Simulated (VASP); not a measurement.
# LaBe in VASP: further runs

The runs below take LaBe through single point, with PBE.

All numbers are computed with VASP 6.6.1; they aren't measurements. Logs are shortened: lines on timing, memory, paths and dates and some standing lists are left out, and cuts for length are marked.

**1. The cell of the first run**

It takes space group P4/mmm (No. 123, tetragonal). Conventional cell: a = 3.574 Å, b = 3.574 Å, c = 3.616 Å, α = 90.00°, β = 90.00°, γ = 90.00°. La (site symmetry 4/mmm) has 8 Be at 3.11 Å and 6 La at 3.57 to 3.62 Å within 4.1 Å. Be (site symmetry 4/mmm) has 8 La at 3.11 Å and 6 Be at 3.57 to 3.62 Å within 4.1 Å.

The cell was generated, and may not be a known phase.

**2. Single point, PBE**

Input file INCAR:

```
SYSTEM = LaBe
  PREC = Accurate
  ENCUT = 600
  EDIFF = 1E-6
  ISMEAR = 0
  SIGMA = 0.1
  LREAL = .False.
  LASPH = .True.
  NELM = 200
  ALGO = Normal
  ISIF = 2
  LWAVE = .False.
  LCHARG = .False.
  GGA = PE
  NBANDS = 14
  GGA_COMPAT = .False.
  LMAXMIX = 6
```

Input file KPOINTS:

```
regular mesh
0
Gamma
  6 6 4
  0 0 0
```

Input file POSCAR:

```
LaBe
1.0
    3.5739639434      0.0000000000      0.0000000000
    0.0000000000      3.5739639434      0.0000000000
    0.0000000000      0.0000000000      3.6162623828
La Be
1 1
Direct
    0.5000000000      0.5000000000      0.5000000000
    0.0000000000      0.0000000000      0.0000000000
```

Potentials or basis: VASP PAW PBE potentials, release 64 (La, Be).

The run is started by

```bash
cat potpaw_PBE.64/La/POTCAR potpaw_PBE.64/Be/POTCAR > POTCAR
mpirun -np 1 vasp_std > vasp.out
```

OUTCAR:

```text
SYSTEM = LaBe
   PREC = Accurate
   ENCUT = 600
   EDIFF = 1E-6
   ISMEAR = 0
   LREAL = .False.
   LASPH = .True.
   NELM = 200
   ISIF = 2
   GGA = PE

 ion  position               nearest neighbor table
   1  0.500  0.500  0.500-
   2  0.000  0.000  0.000-

  LATTYP: Found a simple tetragonal cell.
 ALAT       =     3.5739639434
 C/A-ratio  =     1.0118351612

  Lattice vectors:

 A1 = (   3.5739639434,   0.0000000000,   0.0000000000)
 A2 = (   0.0000000000,   3.5739639434,   0.0000000000)
 A3 = (   0.0000000000,   0.0000000000,   3.6162623828)

Analysis of symmetry for initial positions (statically):
=====================================================================
 Subroutine PRICEL returns:
 Original cell was already a primitive cell.

 Routine SETGRP: Setting up the symmetry group for a
 simple tetragonal supercell.

 Subroutine GETGRP returns: Found 16 space group operations
 (whereof 16 operations were pure point group operations)
 out of a pool of 16 trial point group operations.

The static configuration has the point symmetry D_4h.

Analysis of symmetry for dynamics (positions and initial velocities):
=====================================================================
 Subroutine PRICEL returns:
 Original cell was already a primitive cell.

 Routine SETGRP: Setting up the symmetry group for a
 simple tetragonal supercell.

 Subroutine GETGRP returns: Found 16 space group operations
 (whereof 16 operations were pure point group operations)
 out of a pool of 16 trial point group operations.

The dynamic configuration has the point symmetry D_4h.

 Subroutine INISYM returns: Found 16 space group operations
 (whereof 16 operations are pure point group operations),
 and found     1 'primitive' translations

----------------------------------------------------------------------------------------

                                     Primitive cell

  volume of cell :      46.1913

  direct lattice vectors                    reciprocal lattice vectors
     3.573963943  0.000000000  0.000000000     0.279801368  0.000000000  0.000000000
     0.000000000  3.573963943  0.000000000     0.000000000  0.279801368  0.000000000
     0.000000000  0.000000000  3.616262383     0.000000000  0.000000000  0.276528607

  length of vectors
     3.573963943  3.573963943  3.616262383     0.279801368  0.279801368  0.276528607

  position of ions in fractional coordinates (direct lattice)
     0.500000000  0.500000000  0.500000000
     0.000000000  0.000000000  0.000000000

  ion indices of the primitive-cell ions
   primitive index   ion index
                 1           1
                 2           2

[... 87 lines left out ...]
   EFERMI_NEDOS =   21; number of points for ismear=-14 and -15
   IALGO  =     38    algorithm
   IMIX   =      4    mixing-type and parameters
     AMIX     =   0.40;   BMIX     =  1.00
     AMIX_MAG =   1.60;   BMIX_MAG =  1.00
  volume/ion in A,a.u.               =      23.10       155.86
  Fermi-wavevector in a.u.,A,eV,Ry     =   1.072842  2.027378 15.660176  1.150990
  Thomas-Fermi vector in A             =   2.208624
   LORBIT       =      0    0 simple, 1 ext, 2 COOP (PROOUT), +10 PAW based schemes
   GGA     = PE    functional components
   LHFCALC =     F    Hartree Fock is set to
   AEXX    =    0.0000 exact exchange contribution
   IVDW    =     0    specifies the selected vdW correction
   LEPSILON=     F    determine dielectric tensor
   LRPA    =     F    only Hartree local field effects (RPA)
 non-spin polarized calculation
 Gauss-broadening in eV      SIGMA  =   0.10
  energy-cutoff  :      600.00
  volume of cell :       46.19
 maximum number of plane-waves:      1568
 NGX is ok and might be reduce to    30

 number of electron      12.9999998 magnetization

 Free energy of the ion-electron system (eV)
  ---------------------------------------------------
  ext. energy  EPLUGINS =         0.00000000
  ---------------------------------------------------
  free energy    TOTEN  =        -8.24077258 eV

  energy without entropy =       -8.23655679  energy(sigma->0) =       -8.23866468

 E-fermi :   7.0785     XC(G=0):  -9.7679

 val. band max:        6.9783873294   @ k =   0.1667   0.1667   0.2500
 cond. band min:       7.1670097661   @ k =   0.1667   0.1667   0.2500
 fundamental gap:      0.1886224367
 Fermi energy:         7.0785011800

 k-point     1 :       0.0000    0.0000    0.0000
  band No.  band energies     occupation
      1     -25.3491      2.00000
      2      -8.5992      2.00000
      3      -8.5674      2.00000
      4      -8.5674      2.00000
      5       2.0655      2.00000
      6       6.6044      2.00000
      7       6.6114      2.00000
      8       9.0968      0.00000
      9       9.1363      0.00000
     10       9.1363      0.00000
     11       9.4404      0.00000
     12       9.4648      0.00000
     13       9.4648      0.00000
     14       9.7829      0.00000
[... 377 lines left out ...]
      1     -25.1352      2.00000
      2      -9.5605      2.00000
      3      -9.4845      2.00000
      4      -8.3415      2.00000
      5       3.4950      2.00000
      6       7.6383      0.00000
      7       7.6491      0.00000
      8       7.7159      0.00000
      9       9.0876      0.00000
     10       9.4515      0.00000
     11       9.4530      0.00000
     12       9.8710      0.00000
     13       9.9267      0.00000
     14      10.0290      0.00000

 [... further k-points ...]

------------------------ aborting loop because EDIFF is reached ----------------------------------------

  FORCE on cell =-STRESS in cart. coord.  units (eV):
  Direction    XX          YY          ZZ          XY          YZ          ZX
  --------------------------------------------------------------------------------------
  -------------------------------------------------------------------------------------
  Total        0.0138396      0.0138396     -0.0378649      0.0000000     -0.0000000      0.0000000
  in kB        0.4800355      0.4800355     -1.3133685      0.0000000     -0.0000000      0.0000000
  external PRESSURE =      -0.1177658 kB  Pullay stress =       0.0000000 kB

 VOLUME and BASIS-vectors are now :
 -----------------------------------------------------------------------------
  energy-cutoff  :      600.00
  volume of cell :       46.19
      direct lattice vectors                 reciprocal lattice vectors
     3.573963943  0.000000000  0.000000000     0.279801368  0.000000000  0.000000000
     0.000000000  3.573963943  0.000000000     0.000000000  0.279801368  0.000000000
     0.000000000  0.000000000  3.616262383     0.000000000  0.000000000  0.276528607

 POSITION                                       TOTAL-FORCE (eV/Angst)
 -----------------------------------------------------------------------------------
      1.78698      1.78698      1.80813         0.000000      0.000000      0.000000
      0.00000      0.00000      0.00000         0.000000      0.000000      0.000000
 -----------------------------------------------------------------------------------
    total drift:                                0.000000      0.000000     -0.000000

  FREE ENERGIE OF THE ION-ELECTRON SYSTEM (eV)
  ---------------------------------------------------
  free  energy   TOTEN  =        -8.2407725819 eV

  energy  without entropy=       -8.2365567860  energy(sigma->0) =       -8.23866468
```

OSZICAR:

```text
N       E                     dE             d eps       ncg     rms          rms(c)
DAV:   1     0.113000847378E+03    0.11300E+03   -0.53278E+03   840   0.133E+03
DAV:   2     0.197197776836E+01   -0.11103E+03   -0.10316E+03  1038   0.192E+02
DAV:   3    -0.736120030190E+01   -0.93332E+01   -0.89963E+01  1070   0.883E+01
DAV:   4    -0.825024148024E+01   -0.88904E+00   -0.88302E+00  1624   0.185E+01
DAV:   5    -0.827665513182E+01   -0.26414E-01   -0.26407E-01  1206   0.319E+00    0.266E+00
DAV:   6    -0.823891437334E+01    0.37741E-01   -0.95740E-02  1456   0.196E+00    0.157E+00
DAV:   7    -0.823582392663E+01    0.30904E-02   -0.56727E-02  1144   0.160E+00    0.476E-01
DAV:   8    -0.824049452024E+01   -0.46706E-02   -0.17008E-02  1312   0.104E+00    0.176E-01
DAV:   9    -0.824077465757E+01   -0.28014E-03   -0.19782E-03  1514   0.315E-01    0.423E-02
DAV:  10    -0.824077494047E+01   -0.28290E-06   -0.10957E-04  1502   0.102E-01    0.109E-02
DAV:  11    -0.824077287376E+01    0.20667E-05   -0.17032E-05  1510   0.475E-02    0.480E-03
DAV:  12    -0.824077258186E+01    0.29190E-06   -0.95172E-07  1390   0.122E-02
   1 F= -.82407726E+01 E0= -.82386647E+01  d E =-.421580E-02
```

Run time: 27 s. Hardware: 1 thread of Intel Xeon 8481C, shared host; peak memory 0.19 GiB.

What came out:

| Property | Result |
| --- | --- |
| Free energy | -8.2408 eV |
| Pressure | 0.0 GPa |
| Band gap on the k mesh | zero (an odd number of electrons rules out a gap without spin polarisation) |

Levels at points of the mesh, in eV from the Fermi level:
| k point | band 2 | band 3 | band 4 | band 5 | band 6 | band 7 | band 8 | band 9 | band 10 | band 11 |
| --- | --- | --- | --- | --- | --- | --- | --- | --- | --- | --- |
| (0.00, 0.00, 0.00) | -15.68 | -15.65 | -15.65 | -5.01 | -0.47 | -0.47 | 2.02 | 2.06 | 2.06 | 2.36 |
| (0.50, 0.00, 0.00) | -16.83 | -15.55 | -15.52 | -2.38 | -1.84 | 0.43 | 1.09 | 1.27 | 1.89 | 2.30 |
| (0.50, 0.50, 0.00) | -16.62 | -16.62 | -15.44 | -3.53 | 0.58 | 0.58 | 0.61 | 1.96 | 2.38 | 2.38 |
| (0.00, 0.00, 0.50) | -16.77 | -15.53 | -15.53 | -2.36 | -1.90 | 0.37 | 1.26 | 1.26 | 1.89 | 2.29 |
| (0.50, 0.00, 0.50) | -16.64 | -16.56 | -15.42 | -3.58 | 0.56 | 0.57 | 0.64 | 2.01 | 2.37 | 2.37 |
| (0.50, 0.50, 0.50) | -16.45 | -16.45 | -16.37 | -2.26 | -2.25 | -2.25 | -0.27 | 2.42 | 2.42 | 2.43 |

Caveat: the k points lie up to 0.43 Å⁻¹ apart, too coarse for converged energies and pressures of a metal; spin-orbit coupling is left out, which moves the levels of the heavy elements.

**3. Single point, PBE**

This run uses another cell than the first one, of 23.30 Å³/atom.

Input file INCAR:

```
SYSTEM = LaBe
PREC = Accurate ; ENCUT = 600
EDIFF = 1E-6 ; ISMEAR = 0
SIGMA = 0.1 ; LREAL = .FALSE.
LASPH = .TRUE. ; NELM = 200
ALGO = Normal ; ISIF = 2
LWAVE = .FALSE. ; LCHARG = .FALSE.
GGA = PE ; NBANDS = 14
GGA_COMPAT = .FALSE. ; LMAXMIX = 6
```

Input file KPOINTS:

```
Automatic mesh
0
G
  16 16 16
  0 0 0
```

Input file POSCAR:

```
LaBe
1.0
    3.5986780739      0.0000000000      0.0000000000
    0.0000000000      3.5986780739      0.0000000000
    0.0000000000      0.0000000000      3.5986780739
La Be
1 1
Direct
    0.5000000000      0.5000000000      0.5000000000
    0.0000000000      0.0000000000      0.0000000000
```

Potentials or basis: VASP PAW PBE potentials, release 64 (La, Be).

The run is started by

```bash
cat potpaw_PBE.64/La/POTCAR potpaw_PBE.64/Be/POTCAR > POTCAR
mpirun -np 1 vasp_std > vasp.out
```

OUTCAR:

```text
SYSTEM = LaBe
   PREC = Accurate
   ENCUT = 600
   EDIFF = 1E-6
   ISMEAR = 0
   LREAL = .FALSE.
   LASPH = .TRUE.
   NELM = 200
   ISIF = 2
   GGA = PE

 ion  position               nearest neighbor table
   1  0.500  0.500  0.500-
   2  0.000  0.000  0.000-

  LATTYP: Found a simple cubic cell.
 ALAT       =     3.5986780739

  Lattice vectors:

 A1 = (   3.5986780739,   0.0000000000,   0.0000000000)
 A2 = (   0.0000000000,   3.5986780739,   0.0000000000)
 A3 = (   0.0000000000,   0.0000000000,   3.5986780739)

Analysis of symmetry for initial positions (statically):
=====================================================================
 Subroutine PRICEL returns:
 Original cell was already a primitive cell.

 Routine SETGRP: Setting up the symmetry group for a
 simple cubic supercell.

 Subroutine GETGRP returns: Found 48 space group operations
 (whereof 48 operations were pure point group operations)
 out of a pool of 48 trial point group operations.

The static configuration has the point symmetry O_h .

Analysis of symmetry for dynamics (positions and initial velocities):
=====================================================================
 Subroutine PRICEL returns:
 Original cell was already a primitive cell.

 Routine SETGRP: Setting up the symmetry group for a
 simple cubic supercell.

 Subroutine GETGRP returns: Found 48 space group operations
 (whereof 48 operations were pure point group operations)
 out of a pool of 48 trial point group operations.

The dynamic configuration has the point symmetry O_h .

 Subroutine INISYM returns: Found 48 space group operations
 (whereof 48 operations are pure point group operations),
 and found     1 'primitive' translations

----------------------------------------------------------------------------------------

                                     Primitive cell

  volume of cell :      46.6046

[... 117 lines left out ...]
   LEPSILON=     F    determine dielectric tensor
   LRPA    =     F    only Hartree local field effects (RPA)
 non-spin polarized calculation
 Gauss-broadening in eV      SIGMA  =   0.10
  energy-cutoff  :      600.00
  volume of cell :       46.60
 maximum number of plane-waves:      1596
 NGX is ok and might be reduce to    30

 number of electron      12.9999998 magnetization

 Free energy of the ion-electron system (eV)
  ---------------------------------------------------
  ext. energy  EPLUGINS =         0.00000000
  ---------------------------------------------------
  free energy    TOTEN  =        -8.18376869 eV

  energy without entropy =       -8.17527290  energy(sigma->0) =       -8.17952079

 E-fermi :   7.0548     XC(G=0):  -9.7348

 val. band max:        7.0419510401   @ k =   0.3750   0.3125   0.1250
 cond. band min:       7.0760056182   @ k =   0.5000   0.4375   0.0625
 fundamental gap:      0.0340545781
 Fermi energy:         7.0547996167

 k-point     1 :       0.0000    0.0000    0.0000
  band No.  band energies     occupation
      1     -25.4249      2.00000
      2      -8.6653      2.00000
      3      -8.6653      2.00000
      4      -8.6653      2.00000
      5       1.9864      2.00000
      6       6.5468      2.00000
      7       6.5468      2.00000
      8       9.0392      0.00000
      9       9.0392      0.00000
     10       9.0392      0.00000
     11       9.3752      0.00000
     12       9.3752      0.00000
     13       9.3752      0.00000
     14       9.6940      0.00000
[... 377 lines left out ...]
      1     -25.3027      2.00000
      2      -9.7606      2.00000
      3      -8.7146      2.00000
      4      -8.5301      2.00000
      5       4.8412      2.00000
      6       4.9490      2.00000
      7       7.6765      0.00000
      8       7.8648      0.00000
      9       8.3128      0.00000
     10       9.2867      0.00000
     11       9.3152      0.00000
     12       9.3738      0.00000
     13       9.4443      0.00000
     14       9.5987      0.00000

 [... further k-points ...]

------------------------ aborting loop because EDIFF is reached ----------------------------------------

  FORCE on cell =-STRESS in cart. coord.  units (eV):
  Direction    XX          YY          ZZ          XY          YZ          ZX
  --------------------------------------------------------------------------------------
  -------------------------------------------------------------------------------------
  Total        0.0001625      0.0001625      0.0001625     -0.0000000     -0.0000000     -0.0000000
  in kB        0.0055860      0.0055860      0.0055860     -0.0000000     -0.0000000     -0.0000000
  external PRESSURE =       0.0055860 kB  Pullay stress =       0.0000000 kB

 VOLUME and BASIS-vectors are now :
 -----------------------------------------------------------------------------
  energy-cutoff  :      600.00
  volume of cell :       46.60
      direct lattice vectors                 reciprocal lattice vectors
     3.598678074  0.000000000  0.000000000     0.277879816  0.000000000  0.000000000
     0.000000000  3.598678074  0.000000000     0.000000000  0.277879816  0.000000000
     0.000000000  0.000000000  3.598678074     0.000000000  0.000000000  0.277879816

 POSITION                                       TOTAL-FORCE (eV/Angst)
 -----------------------------------------------------------------------------------
      1.79934      1.79934      1.79934         0.000000      0.000000      0.000000
      0.00000      0.00000      0.00000         0.000000      0.000000      0.000000
 -----------------------------------------------------------------------------------
    total drift:                                0.000000      0.000000     -0.000000

  FREE ENERGIE OF THE ION-ELECTRON SYSTEM (eV)
  ---------------------------------------------------
  free  energy   TOTEN  =        -8.1837686856 eV

  energy  without entropy=       -8.1752728983  energy(sigma->0) =       -8.17952079
```

Wall time 1.7 min (1 thread of Intel Xeon (Emerald Rapids), shared host); peak memory 0.31 GiB.

Results:

- Free energy: -8.1838 eV
- Pressure: 0.0 GPa
- Band gap on the k mesh: zero (an odd number of electrons rules out a gap without spin polarisation)

Caveat: spin-orbit coupling is left out, which moves the levels of the heavy elements.

The gap in the log of VASP goes by the Fermi energy; the results here count the filled bands.